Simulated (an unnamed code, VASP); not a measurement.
## One calculation of ScAl3As4, two programs

Contents of INCAR:

```
ALGO = Normal
EDIFF = 1E-6
ENCUT = 520
GGA = PE
ISIF = 2
ISMEAR = 0
ISPIN = 2
LASPH = True
LCHARG = True
LELF = True
LMAXMIX = 4
LORBIT = 11
LREAL = False
LVHAR = True
LWAVE = False
MAGMOM = 1 0 0 0 0 0 0 0
NBANDS = 34
NELM = 150
PREC = Accurate
SIGMA = 0.1
```

KPOINTS

```
k-points
0
Gamma
  4 4 4
```

File POSCAR:

```
ScAl3As4
1.0
    6.0710662232      0.0000000000      0.0000000000
    0.0000000000      3.8213788846      0.0000000000
   -0.1716768590      0.0000000000      6.6293243186
Sc Al As
1 3 4
Direct
    0.5000000000      0.5000000000      0.0000000000
    0.0000000000      0.5000000000      0.0000000000
    0.5000000000      0.0000000000      0.5000000000
    0.0000000000      0.0000000000      0.5000000000
    0.7492636877      0.5000000000      0.6600867185
    0.2507363123      0.5000000000      0.3399132815
    0.2294628664      0.0000000000      0.8300742563
    0.7705371336      0.0000000000      0.1699257437
```

Input for the unnamed code:

```yaml
crystal:
  lattice:
    - [6.0710662232, 0.0, 0.0]
    - [0.0, 3.8213788846, 0.0]
    - [-0.171676859, 0.0, 6.6293243186]
  atoms:
    - { symbol: Sc, position: [0.5, 0.5, 0.0], spin: 1.0 }
    - { symbol: Al, position: [0.0, 0.5, 0.0] }
    - { symbol: Al, position: [0.5, 0.0, 0.5] }
    - { symbol: Al, position: [0.0, 0.0, 0.5] }
    - { symbol: As, position: [0.7492636877, 0.5, 0.6600867185] }
    - { symbol: As, position: [0.2507363123, 0.5, 0.3399132815] }
    - { symbol: As, position: [0.2294628664, 0.0, 0.8300742563] }
    - { symbol: As, position: [0.7705371336, 0.0, 0.1699257437] }
basis:
  ecutwfc: 420
kpoints:
  mp_grid: { grid: [4, 4, 4] }
hamiltonian:
  xc: pbe
scf:
  occupations: { method: gaussian, width: 0.1 }
  lower_state_search: "off"
output:
  forces: true
  stress: true
  eigenvalues: true
  populations: true
magnetization:
  spin_polarized: true
```

Change from the starting cell: species swapped into the Mn3CrP4 type (Pm, No. 6).

Alike in both runs: task single point; functional PBE; k mesh 4 × 4 × 4; occupations gaussian, width 0.1 eV; collinear spin.

|  | VASP | unnamed code |
| --- | --- | --- |
| version | VASP 6.6.1 | unnamed code |
| potentials or method | VASP PAW PBE potentials, release 64 (Sc_sv, Al, As) | scalar-relativistic, plane waves, PAW |
| plane-wave cutoff (eV) | 520 | 420 |
| valence electrons in the cell | 40 | 80 |

```csv
,VASP,unnamed code,unnamed code less VASP
gap on the k mesh at the Fermi level (eV),none,none,-
pressure (GPa),0.2,0.0,-0.23
"traceless stress, the component that is largest in VASP (GPa)",0.75,0.73,-0.018
rms of the force components (eV/Å),0.012,0.011,-0.0003
net moment per atom (μB),0.00,0.00,0.000
```

Atom by atom the forces differ by 0.002 eV/Å (rms over components). A gap of «none» marks a metal or a gap that the smearing closes. VASP's potentials hold 40 valence electrons a cell and the unnamed code's 80, so a difference there can come from the potentials and not from the codes. The unnamed code's warnings: seeded moment not kept.

The k mesh is coarse, so the values compare programs but aren't converged.

Time and hardware:

- unnamed code: 95 s of wall time on 1 thread of an Arm Neoverse N1, started by `dft run input.yaml --threads 1 --pin off --max-ram 2560MiB --backend cpu --events-out ev --progress --plain --runs-dir out`.

Each run was timed once on a shared host, so it is rough. A time includes anything else that the run computed. The unnamed code was a development build.
